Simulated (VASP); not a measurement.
# Hg (Fm-3m) in VASP: single point with PBEsol

Aim: the single point of Hg with PBEsol.

Everything below comes from runs of VASP 6.6.1. Logs are shortened: lines on timing, memory, paths and dates and some standing lists are left out, and cuts for length are marked.

## 1. The cell of the first run

It takes space group Fm-3m (No. 225, cubic). The conventional cell has a = 7.381 Å, b = 7.381 Å, c = 7.381 Å, α = 90.00°, β = 90.00°, γ = 90.00°. Hg (site symmetry -43m) has 10 Hg at 3.20 to 3.69 Å within 4.2 Å. Within 4.2 Å of Hg (site symmetry m-3m) lie 8 Hg at 3.20 Å.

## 2. Single point, PBEsol

INCAR reads:

```
  ALGO = Normal
  EDIFF = 1E-6
  ENCUT = 500
  GGA = PS
  GGA_COMPAT = False
  ISIF = 2
  ISMEAR = -1
  LASPH = True
  LCHARG = False
  LREAL = False
  LWAVE = False
  NBANDS = 25
  NELM = 120
  PREC = Accurate
  SIGMA = 0.05
```

KPOINTS reads:

```
k-points
0
Gamma
  6 6 6
```

POSCAR reads:

```
Hg
1.0
    0.0000000000      3.6903230000      3.6903230000
    3.6903230000      0.0000000000      3.6903230000
    3.6903230000      3.6903230000      0.0000000000
Hg
3
Direct
    0.2500000000      0.2500000000      0.2500000000
    0.7500000000      0.7500000000      0.7500000000
    0.5000000000      0.5000000000      0.5000000000
```

Potentials or basis: VASP PAW PBE potentials, release 64 (Hg).

Command:

```console
cat potpaw_PBE.64/Hg/POTCAR > POTCAR
mpirun -np 1 vasp_std > vasp.out
```

OUTCAR:

```text
EDIFF = 1E-6
   ENCUT = 500
   GGA = PS
   ISIF = 2
   ISMEAR = -1
   LASPH = True
   LREAL = False
   NELM = 120
   PREC = Accurate

 ion  position               nearest neighbor table
   1  0.250  0.250  0.250-   3 3.20   3 3.20   3 3.20   3 3.20   2 3.69   2 3.69   2 3.69   2 3.69
                             2 3.69   2 3.69
   2  0.750  0.750  0.750-   3 3.20   3 3.20   3 3.20   3 3.20   1 3.69   1 3.69   1 3.69   1 3.69
                             1 3.69   1 3.69
   3  0.500  0.500  0.500-   1 3.20   2 3.20   1 3.20   1 3.20   1 3.20   2 3.20   2 3.20   2 3.20

  LATTYP: Found a face centered cubic cell.
 ALAT       =     7.3806460000

  Lattice vectors:

 A1 = (   0.0000000000,   3.6903230000,   3.6903230000)
 A2 = (   3.6903230000,   0.0000000000,   3.6903230000)
 A3 = (   3.6903230000,   3.6903230000,   0.0000000000)

Analysis of symmetry for initial positions (statically):
=====================================================================
 Subroutine PRICEL returns:
 Original cell was already a primitive cell.

 Routine SETGRP: Setting up the symmetry group for a
 face centered cubic supercell.

 Subroutine GETGRP returns: Found 48 space group operations
 (whereof 48 operations were pure point group operations)
 out of a pool of 48 trial point group operations.

The static configuration has the point symmetry O_h .

Analysis of symmetry for dynamics (positions and initial velocities):
=====================================================================
 Subroutine PRICEL returns:
 Original cell was already a primitive cell.

 Routine SETGRP: Setting up the symmetry group for a
 face centered cubic supercell.

 Subroutine GETGRP returns: Found 48 space group operations
 (whereof 48 operations were pure point group operations)
 out of a pool of 48 trial point group operations.

The dynamic configuration has the point symmetry O_h .

 Subroutine INISYM returns: Found 48 space group operations
 (whereof 48 operations are pure point group operations),
 and found     1 'primitive' translations

----------------------------------------------------------------------------------------

                                     Primitive cell

  volume of cell :     100.5132

  direct lattice vectors                    reciprocal lattice vectors
     0.000000000  3.690323000  3.690323000    -0.135489495  0.135489495  0.135489495
     3.690323000  0.000000000  3.690323000     0.135489495 -0.135489495  0.135489495
     3.690323000  3.690323000  0.000000000     0.135489495  0.135489495 -0.135489495

  length of vectors
     5.218904836  5.218904836  5.218904836     0.234674689  0.234674689  0.234674689

  position of ions in fractional coordinates (direct lattice)
     0.250000000  0.250000000  0.250000000
     0.750000000  0.750000000  0.750000000
     0.500000000  0.500000000  0.500000000

  ion indices of the primitive-cell ions
   primitive index   ion index
                 1           1
                 2           2
                 3           3

----------------------------------------------------------------------------------------

 KPOINTS: k-points

Automatic generation of k-mesh.
 Grid dimensions read from file:
 generate k-points for:    6    6    6

 Generating k-lattice:

  Cartesian coordinates                     Fractional coordinates (reciprocal lattice)
    -0.022581583  0.022581583  0.022581583     0.166666667  0.000000000  0.000000000
     0.022581583 -0.022581583  0.022581583     0.000000000  0.166666667  0.000000000
     0.022581583  0.022581583 -0.022581583     0.000000000  0.000000000  0.166666667

  Length of vectors
     0.039112448  0.039112448  0.039112448

  Shift w.r.t. Gamma in fractional coordinates (k-lattice)
     0.000000000  0.000000000  0.000000000

 Subroutine IBZKPT returns following result:
 ===========================================

 Found     16 irreducible k-points:

 Following reciprocal coordinates:
            Coordinates               Weight
  0.000000  0.000000  0.000000      1.000000
  0.166667  0.000000  0.000000      8.000000
  0.333333  0.000000  0.000000      8.000000
  0.500000  0.000000  0.000000      4.000000
  0.166667  0.166667  0.000000      6.000000
  0.333333  0.166667  0.000000     24.000000
[... 8 lines left out ...]
 -0.333333  0.333333  0.166667     24.000000
 -0.333333  0.500000  0.166667     12.000000
   k-points           NKPTS =     16   k-points in BZ     NKDIM =     16   number of bands    NBANDS=     25
   number of dos      NEDOS =    301   number of ions     NIONS =      3
   total plane-waves  NPLWV =  64000
   dimension x,y,z NGX =    40 NGY =   40 NGZ =   40
   dimension x,y,z NGXF=    80 NGYF=   80 NGZF=   80
   ions per type =               3
   NGX,Y,Z   is equivalent  to a cutoff of  12.74, 12.74, 12.74 a.u.
   NGXF,Y,Z  is equivalent  to a cutoff of  25.48, 25.48, 25.48 a.u.
 SYSTEM =  unknown system
   PREC   = accura    normal or accurate (medium, high low for compatibility)
   ISTART =      0    job   : 0-new  1-cont  2-samecut
   ICHARG =      2    charge: 1-file 2-atom 10-const
   ISPIN  =      1    spin polarized calculation?
   LNONCOLLINEAR =      F non collinear calculations
   LSORBIT =      F    spin-orbit coupling
   LASPH  =      T    aspherical Exc in radial PAW
   ENCUT  =  500.0 eV  36.75 Ry    6.06 a.u.   9.52  9.52  9.52*2*pi/ulx,y,z
   NELM   =    120;   NELMIN=  2; NELMDL= -5     # of ELM steps
   EDIFF  = 0.1E-05   stopping-criterion for ELM
   LREAL  =      F    real-space projection
[... 7 lines left out ...]
   TEBEG  =    0.0;   TEEND  =   0.0 temperature during run
   PSTRESS=    0.0 pullay stress
   NELECT =      36.0000    total number of electrons
   NUPDOWN=      -1.0000    fix difference up-down
   EMIN   =  10.00;   EMAX   =-10.00  energy-range for DOS
   EFERMI =   0.00;   METHOD = LEGACY
   ISMEAR =    -1;   SIGMA  =   0.05  broadening in eV -4-tet -1-fermi 0-gaus
   EFERMI_NEDOS =   21; number of points for ismear=-14 and -15
   IALGO  =     38    algorithm
   IMIX   =      4    mixing-type and parameters
     AMIX     =   0.40;   BMIX     =  1.00
     AMIX_MAG =   1.60;   BMIX_MAG =  1.00
  volume/ion in A,a.u.               =      33.50       226.10
  Fermi-wavevector in a.u.,A,eV,Ry     =   1.162612  2.197017 18.390526  1.351666
  Thomas-Fermi vector in A             =   2.299171
   LORBIT       =      0    0 simple, 1 ext, 2 COOP (PROOUT), +10 PAW based schemes
   GGA     = PS    functional components
   LHFCALC =     F    Hartree Fock is set to
   AEXX    =    0.0000 exact exchange contribution
   IVDW    =     0    specifies the selected vdW correction
   LEPSILON=     F    determine dielectric tensor
   LRPA    =     F    only Hartree local field effects (RPA)
 non-spin polarized calculation
  energy-cutoff  :      500.00
  volume of cell :      100.51
 maximum number of plane-waves:      2637
 NGX is ok and might be reduce to    40
   NGX = 19   NGY = 19   NGZ = 19

 number of electron      35.9999997 magnetization

 Free energy of the ion-electron system (eV)
  ---------------------------------------------------
  ext. energy  EPLUGINS =         0.00000000
  ---------------------------------------------------
  free energy    TOTEN  =        -1.28933314 eV

  energy without entropy =       -1.28178162  energy(sigma->0) =       -1.28555738

 E-fermi :   0.5621     XC(G=0):  -9.0194

 val. band max:        0.4712827657   @ k =   0.3333   0.0000   0.0000
 cond. band min:       0.6269242919   @ k =   0.5000   0.5000   0.0000
 fundamental gap:      0.1556415262
 Fermi energy:         0.5621150703

 k-point     1 :       0.0000    0.0000    0.0000
  band No.  band energies     occupation
      1      -6.7780      2.00000
      2      -6.5056      2.00000
      3      -6.5056      2.00000
      4      -6.3129      2.00000
      5      -6.3129      2.00000
      6      -6.3129      2.00000
[... 17 lines left out ...]
     24       4.4880      0.00000
     25       7.2823      0.00000

 k-point     2 :       0.1667    0.0000    0.0000
  band No.  band energies     occupation
      1      -6.5974      2.00000
      2      -6.4489      2.00000
      3      -6.4489      2.00000
      4      -6.3846      2.00000
      5      -6.3574      2.00000
      6      -6.3574      2.00000
[... 17 lines left out ...]
     24       6.0137      0.00000
     25       7.3440      0.00000

 k-point     3 :       0.3333    0.0000    0.0000
  band No.  band energies     occupation
      1      -6.4386      2.00000
      2      -6.4239      2.00000
      3      -6.4239      2.00000
      4      -6.3048      2.00000
      5      -6.3048      2.00000
      6      -6.2860      2.00000
[... 17 lines left out ...]
     24       6.6198      0.00000
     25       8.2895      0.00000

 k-point     4 :       0.5000    0.0000    0.0000
  band No.  band energies     occupation
      1      -6.4515      2.00000
      2      -6.4515      2.00000
      3      -6.4378      2.00000
      4      -6.1990      2.00000
      5      -6.1990      2.00000
      6      -6.1777      2.00000
[... 17 lines left out ...]
     24       8.3498      0.00000
     25       9.0986      0.00000

 k-point     5 :       0.1667    0.1667    0.0000
  band No.  band energies     occupation
      1      -6.5874      2.00000
      2      -6.4378      2.00000
      3      -6.3914      2.00000
      4      -6.3914      2.00000
      5      -6.3773      2.00000
      6      -6.3492      2.00000
[... 17 lines left out ...]
     24       5.9889      0.00000
     25       6.3328      0.00000

 k-point     6 :       0.3333    0.1667    0.0000
  band No.  band energies     occupation
      1      -6.4559      2.00000
      2      -6.4412      2.00000
      3      -6.4367      2.00000
      4      -6.4180      2.00000
      5      -6.3246      2.00000
      6      -6.1787      2.00000
[... 17 lines left out ...]
     24       6.2737      0.00000
     25       8.2412      0.00000

 k-point     7 :       0.5000    0.1667    0.0000
  band No.  band energies     occupation
      1      -6.4844      2.00000
      2      -6.4601      2.00000
      3      -6.4563      2.00000
      4      -6.3032      2.00000
      5      -6.1824      2.00000
      6      -6.1433      2.00000
[... 17 lines left out ...]
     24       6.5531      0.00000
     25       9.0929      0.00000

 k-point     8 :      -0.3333    0.1667    0.0000
  band No.  band energies     occupation
      1      -6.4994      2.00000
      2      -6.4387      2.00000
      3      -6.4366      2.00000
      4      -6.2857      2.00000
      5      -6.2206      2.00000
      6      -6.2124      2.00000
[... 17 lines left out ...]
     24       7.0620      0.00000
     25       8.0237      0.00000

 k-point     9 :      -0.1667    0.1667    0.0000
  band No.  band energies     occupation
      1      -6.4549      2.00000
      2      -6.4442      2.00000
      3      -6.4058      2.00000
      4      -6.3818      2.00000
      5      -6.3563      2.00000
      6      -6.3177      2.00000
[... 17 lines left out ...]
     24       6.8435      0.00000
     25       7.0974      0.00000

 k-point    10 :       0.3333    0.3333    0.0000
  band No.  band energies     occupation
      1      -6.5013      2.00000
      2      -6.4940      2.00000
      3      -6.4507      2.00000
      4      -6.4507      2.00000
      5      -6.2552      2.00000
      6      -6.0520      2.00000
[... 17 lines left out ...]
     24       7.6347      0.00000
     25       8.0765      0.00000

 k-point    11 :       0.5000    0.3333    0.0000
  band No.  band energies     occupation
      1      -6.5604      2.00000
      2      -6.4682      2.00000
      3      -6.4660      2.00000
      4      -6.4461      2.00000
      5      -6.1144      2.00000
      6      -5.9962      2.00000
[... 17 lines left out ...]
     24       8.8308      0.00000
     25       9.4775      0.00000

 k-point    12 :      -0.3333    0.3333    0.0000
  band No.  band energies     occupation
      1      -6.5604      2.00000
      2      -6.4653      2.00000
      3      -6.4603      2.00000
      4      -6.3263      2.00000
      5      -6.1580      2.00000
      6      -6.0893      2.00000
[... 17 lines left out ...]
     24       7.6014      0.00000
     25       8.4658      0.00000

 k-point    13 :       0.5000    0.5000    0.0000
  band No.  band energies     occupation
      1      -6.5990      2.00000
      2      -6.5016      2.00000
      3      -6.4621      2.00000
      4      -6.4621      2.00000
      5      -6.0653      2.00000
      6      -5.9339      2.00000
[... 17 lines left out ...]
     24       8.9483      0.00000
     25      10.2475      0.00000

 k-point    14 :       0.5000    0.3333    0.1667
  band No.  band energies     occupation
      1      -6.5026      2.00000
      2      -6.4868      2.00000
      3      -6.4363      2.00000
      4      -6.3915      2.00000
      5      -6.2148      2.00000
      6      -6.0932      2.00000
[... 17 lines left out ...]
     24       8.1309      0.00000
     25       8.5664      0.00000

 k-point    15 :      -0.3333    0.3333    0.1667
  band No.  band energies     occupation
      1      -6.5267      2.00000
      2      -6.5214      2.00000
      3      -6.4404      2.00000
      4      -6.2924      2.00000
      5      -6.2353      2.00000
      6      -6.0423      2.00000
[... 17 lines left out ...]
     24       7.7779      0.00000
     25       8.2756      0.00000

 k-point    16 :      -0.3333    0.5000    0.1667
  band No.  band energies     occupation
      1      -6.5759      2.00000
      2      -6.5108      2.00000
      3      -6.4454      2.00000
      4      -6.4001      2.00000
      5      -6.1243      2.00000
      6      -5.9724      2.00000
[... 17 lines left out ...]
     24       9.1804      0.00000
     25       9.9272      0.00000

------------------------ aborting loop because EDIFF is reached ----------------------------------------

  FORCE on cell =-STRESS in cart. coord.  units (eV):
  Direction    XX          YY          ZZ          XY          YZ          ZX
  --------------------------------------------------------------------------------------
  -------------------------------------------------------------------------------------
  Total       -1.4057691     -1.4057691     -1.4057691      0.0000000     -0.0000000      0.0000000
  in kB      -22.4079138    -22.4079138    -22.4079138      0.0000000     -0.0000000      0.0000000
  external PRESSURE =     -22.4079138 kB  Pullay stress =       0.0000000 kB

 VOLUME and BASIS-vectors are now :
 -----------------------------------------------------------------------------
  energy-cutoff  :      500.00
  volume of cell :      100.51
      direct lattice vectors                 reciprocal lattice vectors
     0.000000000  3.690323000  3.690323000    -0.135489495  0.135489495  0.135489495
     3.690323000  0.000000000  3.690323000     0.135489495 -0.135489495  0.135489495
     3.690323000  3.690323000  0.000000000     0.135489495  0.135489495 -0.135489495

 POSITION                                       TOTAL-FORCE (eV/Angst)
 -----------------------------------------------------------------------------------
      1.84516      1.84516      1.84516        -0.000000     -0.000000     -0.000000
      5.53548      5.53548      5.53548         0.000000      0.000000      0.000000
      3.69032      3.69032      3.69032         0.000000     -0.000000      0.000000
 -----------------------------------------------------------------------------------
    total drift:                               -0.000000     -0.000000      0.000000

  FREE ENERGIE OF THE ION-ELECTRON SYSTEM (eV)
  ---------------------------------------------------
  free  energy   TOTEN  =        -1.2893331417 eV

  energy  without entropy=       -1.2817816235  energy(sigma->0) =       -1.28555738
```

It took 28 s on 1 thread of AMD EPYC 7R43 (Zen 3), shared host; peak memory 0.2 GiB.

What came out:

- Free energy: -1.2893 eV
- Pressure: -2.2 GPa
- Band gap on the k mesh: zero (bands 18 and 19 overlap by 1.62 eV)

Caveat: the PAW data sets were made with another functional, which shifts forces and pressure a little; spin-orbit coupling is left out, which moves the levels of the heavy elements.

The gap in the log of VASP goes by the Fermi energy; the results here count the filled bands.